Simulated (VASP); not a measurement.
# LiNbO3 (R-3) in VASP: single point with LDA

Aim: the single point of LiNbO3 with LDA.

Program: VASP 6.6.1. These are calculated values, not measurements. Logs are shortened: lines on timing, memory, paths and dates and some standing lists are left out, and cuts for length are marked.

## 1. The cell of the first run

It takes space group R-3 (No. 148, trigonal). The conventional cell has a = 5.249 Å, b = 5.249 Å, c = 14.650 Å, α = 90.00°, β = 90.00°, γ = 120.00°. Within 3.0 Å of Li (site symmetry 3) lie 6 O at 2.24 to 2.28 Å. Within 2.5 Å of Nb (site symmetry 3) lie 6 O at 1.89 to 2.12 Å. Within 2.5 Å of O (site symmetry 1) lie 2 Nb at 1.89 to 2.12 Å and 2 Li at 2.24 to 2.28 Å.

## 2. Single point, LDA (volume scaled by 1.10, then relaxed in part)

INCAR

```
SYSTEM = LiNbO3
ALGO     = Normal         ! electronic algorithm
EDIFF    = 1E-6           ! SCF threshold, eV
ENCUT    = 520            ! plane-wave cutoff, eV
GGA      = CA             ! functional
ISIF     = 2              ! what is computed and relaxed
ISMEAR   = 0              ! smearing method
LASPH    = .True.         ! aspherical terms in the spheres
LCHARG   = .False.        ! write CHGCAR
LREAL    = .False.        ! projectors in reciprocal space
LWAVE    = .False.        ! write WAVECAR
NBANDS   = 45             ! bands
NELM     = 60             ! most SCF steps
PREC     = Accurate       ! precision mode
SIGMA    = 0.02           ! smearing width, eV
```

KPOINTS

```
k-points
0
Gamma
  6 6 6
  0 0 0
```

POSCAR

```
LiNbO3
1.0
    2.6246322360      1.5153321280      4.8831947364
   -2.6246322360      1.5153321280      4.8831947364
    0.0000000000     -3.0306642560      4.8831947364
Li Nb O
2 2 6
Direct
    0.3544471641      0.3544471641      0.3544471641
    0.6455528359      0.6455528359      0.6455528359
    0.1460642167      0.1460642167      0.1460642167
    0.8539357833      0.8539357833      0.8539357833
    0.5605918539      0.9615704945      0.2049050778
    0.2049050778      0.5605918539      0.9615704945
    0.9615704945      0.2049050778      0.5605918539
    0.4394081461      0.0384295055      0.7950949222
    0.7950949222      0.4394081461      0.0384295055
    0.0384295055      0.7950949222      0.4394081461
```

Potentials or basis: VASP PAW LDA potentials, release 64 (Li_sv, Nb_sv, O).

Run with:

```sh
$ cat potpaw_LDA.64/Li_sv/POTCAR potpaw_LDA.64/Nb_sv/POTCAR potpaw_LDA.64/O/POTCAR > POTCAR
$ mpirun -np 1 vasp_std > vasp.out
```

OUTCAR:

```text
SYSTEM = LiNbO3
   EDIFF = 1E-6
   ENCUT = 520
   GGA = CA
   ISIF = 2
   ISMEAR = 0
   LASPH = .True.
   LREAL = .False.
   NELM = 60
   PREC = Accurate

 ion  position               nearest neighbor table
   1  0.354  0.354  0.354-  10 2.24   8 2.24   9 2.24   5 2.28   6 2.28   7 2.28
   2  0.646  0.646  0.646-   7 2.24   5 2.24   6 2.24   8 2.28   9 2.28  10 2.28
   3  0.146  0.146  0.146-   9 1.89   8 1.89  10 1.89   5 2.12   6 2.12   7 2.12
   4  0.854  0.854  0.854-   6 1.89   5 1.89   7 1.89   8 2.12   9 2.12  10 2.12
   5  0.561  0.962  0.205-   4 1.89   3 2.12   2 2.24   1 2.28
   6  0.205  0.561  0.962-   4 1.89   3 2.12   2 2.24   1 2.28
   7  0.962  0.205  0.561-   4 1.89   3 2.12   2 2.24   1 2.28
   8  0.439  0.038  0.795-   3 1.89   4 2.12   1 2.24   2 2.28
   9  0.795  0.439  0.038-   3 1.89   4 2.12   1 2.24   2 2.28
  10  0.038  0.795  0.439-   3 1.89   4 2.12   1 2.24   2 2.28

  LATTYP: Found a trigonal (rhomboedric) cell.
 ALAT       =     5.7472181676
 COS(alpha) =     0.5828890935

  Lattice vectors:

 A1 = (   2.6246322360,   1.5153321280,   4.8831947364)
 A2 = (  -2.6246322360,   1.5153321280,   4.8831947364)
 A3 = (   0.0000000000,  -3.0306642560,   4.8831947364)

Analysis of symmetry for initial positions (statically):
=====================================================================
 Subroutine PRICEL returns:
 Original cell was already a primitive cell.

 Routine SETGRP: Setting up the symmetry group for a
 trigonal (rhombohedral) supercell.

 Subroutine GETGRP returns: Found  6 space group operations
 (whereof  6 operations were pure point group operations)
 out of a pool of 12 trial point group operations.

The static configuration has the point symmetry S_6 .

Analysis of symmetry for dynamics (positions and initial velocities):
=====================================================================
 Subroutine PRICEL returns:
 Original cell was already a primitive cell.

 Routine SETGRP: Setting up the symmetry group for a
 trigonal (rhombohedral) supercell.

 Subroutine GETGRP returns: Found  6 space group operations
 (whereof  6 operations were pure point group operations)
 out of a pool of 12 trial point group operations.

The dynamic configuration has the point symmetry S_6 .

 Subroutine INISYM returns: Found  6 space group operations
 (whereof  6 operations are pure point group operations),
[... 119 lines left out ...]
   ISYM   =      2    0-nonsym 1-usesym 2-fastsym
   POTIM  = 0.5000    time-step for ionic-motion
   TEBEG  =    0.0;   TEEND  =   0.0 temperature during run
   PSTRESS=    0.0 pullay stress
   NELECT =      68.0000    total number of electrons
   NUPDOWN=      -1.0000    fix difference up-down
   EMIN   =  10.00;   EMAX   =-10.00  energy-range for DOS
   EFERMI =   0.00;   METHOD = LEGACY
   ISMEAR =     0;   SIGMA  =   0.02  broadening in eV -4-tet -1-fermi 0-gaus
   EFERMI_NEDOS =   21; number of points for ismear=-14 and -15
   IALGO  =     38    algorithm
   IMIX   =      4    mixing-type and parameters
     AMIX     =   0.40;   BMIX     =  1.00
     AMIX_MAG =   1.60;   BMIX_MAG =  1.00
  volume/ion in A,a.u.               =      11.65        78.64
  Fermi-wavevector in a.u.,A,eV,Ry     =   1.368046  2.585232 25.463971  1.871549
  Thomas-Fermi vector in A             =   2.494045
   LORBIT       =      0    0 simple, 1 ext, 2 COOP (PROOUT), +10 PAW based schemes
   GGA     = CA    functional components
   LHFCALC =     F    Hartree Fock is set to
   AEXX    =    0.0000 exact exchange contribution
   IVDW    =     0    specifies the selected vdW correction
   LEPSILON=     F    determine dielectric tensor
   LRPA    =     F    only Hartree local field effects (RPA)
 non-spin polarized calculation
 Gauss-broadening in eV      SIGMA  =   0.02
  energy-cutoff  :      520.00
  volume of cell :      116.53
 maximum number of plane-waves:      3163
 NGX is ok and might be reduce to    48
   NGX = 21   NGY = 21   NGZ = 21

 number of electron      67.9999993 magnetization

 Free energy of the ion-electron system (eV)
  ---------------------------------------------------
  ext. energy  EPLUGINS =         0.00000000
  ---------------------------------------------------
  free energy    TOTEN  =       -86.94748336 eV

  energy without entropy =      -86.94748336  energy(sigma->0) =      -86.94748336

 E-fermi :   2.5068     XC(G=0): -10.7538

 val. band max:        2.2886828510   @ k =  -0.3333  -0.3333   0.1667
 cond. band min:       6.2693568303   @ k =  -0.3333   0.1667   0.1667
 fundamental gap:      3.9806739793
 Fermi energy:         2.5068249331

 k-point     1 :       0.0000    0.0000    0.0000
  band No.  band energies     occupation
      1     -51.3422      2.00000
      2     -51.2587      2.00000
      3     -39.4068      2.00000
      4     -39.3967      2.00000
      5     -28.0204      2.00000
      6     -28.0204      2.00000
[... 1141 lines left out ...]
     44      10.8056      0.00000
     45      11.0277      0.00000

 [... further k-points ...]

------------------------ aborting loop because EDIFF is reached ----------------------------------------

  FORCE on cell =-STRESS in cart. coord.  units (eV):
  Direction    XX          YY          ZZ          XY          YZ          ZX
  --------------------------------------------------------------------------------------
  -------------------------------------------------------------------------------------
  Total       -4.6458162     -4.6458162     -4.7934906     -0.0000000      0.0000000      0.0000000
  in kB      -63.8764866    -63.8764866    -65.9068985     -0.0000002      0.0000000      0.0000000
  external PRESSURE =     -64.5532906 kB  Pullay stress =       0.0000000 kB

 VOLUME and BASIS-vectors are now :
 -----------------------------------------------------------------------------
  energy-cutoff  :      520.00
  volume of cell :      116.53
      direct lattice vectors                 reciprocal lattice vectors
     2.624632236  1.515332128  4.883194736     0.190502880  0.109986889  0.068261323
    -2.624632236  1.515332128  4.883194736    -0.190502880  0.109986889  0.068261323
     0.000000000 -3.030664256  4.883194736     0.000000000 -0.219973778  0.068261323

 POSITION                                       TOTAL-FORCE (eV/Angst)
 -----------------------------------------------------------------------------------
      0.00000      0.00000      5.19250        -0.000000     -0.000000     -0.004479
      0.00000      0.00000      9.45708        -0.000000     -0.000000      0.004479
      0.00000      0.00000      2.13978        -0.000000     -0.000000      0.039198
      0.00000      0.00000     12.50980        -0.000000     -0.000000     -0.039198
     -1.05242      1.68558      8.43361        -0.018041     -0.035761      0.024948
     -0.93355     -1.75422      8.43361         0.039991      0.002257      0.024948
      1.98597      0.06863      8.43361        -0.021950      0.033505      0.024948
      1.05242     -1.68558      6.21598         0.018041      0.035761     -0.024948
      0.93355      1.75422      6.21598        -0.039991     -0.002257     -0.024948
     -1.98597     -0.06863      6.21598         0.021950     -0.033505     -0.024948
 -----------------------------------------------------------------------------------
    total drift:                               -0.000000     -0.000000      0.000000

  FREE ENERGIE OF THE ION-ELECTRON SYSTEM (eV)
  ---------------------------------------------------
  free  energy   TOTEN  =       -86.9474833582 eV

  energy  without entropy=      -86.9474833582  energy(sigma->0) =      -86.94748336
```

OSZICAR:

```text
N       E                     dE             d eps       ncg     rms          rms(c)
DAV:   1     0.758235601159E+03    0.75824E+03   -0.36146E+04  3616   0.158E+03
DAV:   2    -0.281777617764E+02   -0.78641E+03   -0.75749E+03  4876   0.578E+02
DAV:   3    -0.987801095932E+02   -0.70602E+02   -0.70143E+02  5880   0.156E+02
DAV:   4    -0.103710084976E+03   -0.49300E+01   -0.49150E+01  6680   0.331E+01
DAV:   5    -0.104033584055E+03   -0.32350E+00   -0.32337E+00  5488   0.671E+00    0.268E+01
DAV:   6    -0.875086871993E+02    0.16525E+02   -0.80692E+01  5328   0.540E+01    0.103E+01
DAV:   7    -0.870509898047E+02    0.45770E+00   -0.98214E+00  6024   0.192E+01    0.572E+00
DAV:   8    -0.869591730069E+02    0.91817E-01   -0.89791E-01  5928   0.643E+00    0.175E+00
DAV:   9    -0.869469118689E+02    0.12261E-01   -0.13476E-01  5952   0.270E+00    0.800E-01
DAV:  10    -0.869474147694E+02   -0.50290E-03   -0.22855E-02  4552   0.919E-01    0.955E-02
DAV:  11    -0.869474721768E+02   -0.57407E-04   -0.20443E-03  6152   0.292E-01    0.514E-02
DAV:  12    -0.869474761591E+02   -0.39823E-05   -0.78579E-05  6000   0.637E-02    0.339E-02
DAV:  13    -0.869474834663E+02   -0.73072E-05   -0.23274E-05  5944   0.378E-02    0.776E-03
DAV:  14    -0.869474833582E+02    0.10809E-06   -0.38824E-06  3875   0.104E-02
   1 F= -.86947483E+02 E0= -.86947483E+02  d E =-.676619E-55
```

Wall time 4.3 min (1 thread of Intel Xeon Platinum 8559C (Emerald Rapids), shared host); peak memory 0.35 GiB.

Results:

```yaml
Free_energy: -86.9475 eV
Largest_force: 0.047 eV/Å
Band_gap_on_the_k_mesh: 3.98 eV, indirect (least direct gap 3.99 eV)
```

Forces on the atoms (eV/Å):
```
Li   0.000  0.000 -0.004
Li   0.000  0.000  0.004
Nb   0.000  0.000  0.039
Nb   0.000  0.000 -0.039
O   -0.018 -0.036  0.025
O    0.040  0.002  0.025
O   -0.022  0.034  0.025
O    0.018  0.036 -0.025
O   -0.040 -0.002 -0.025
O    0.022 -0.034 -0.025
```

Caveat: the cutoff is under 1.25 times the usual one of these potentials, so pressure, stress and relaxed cells hold a basis-set (Pulay) error.
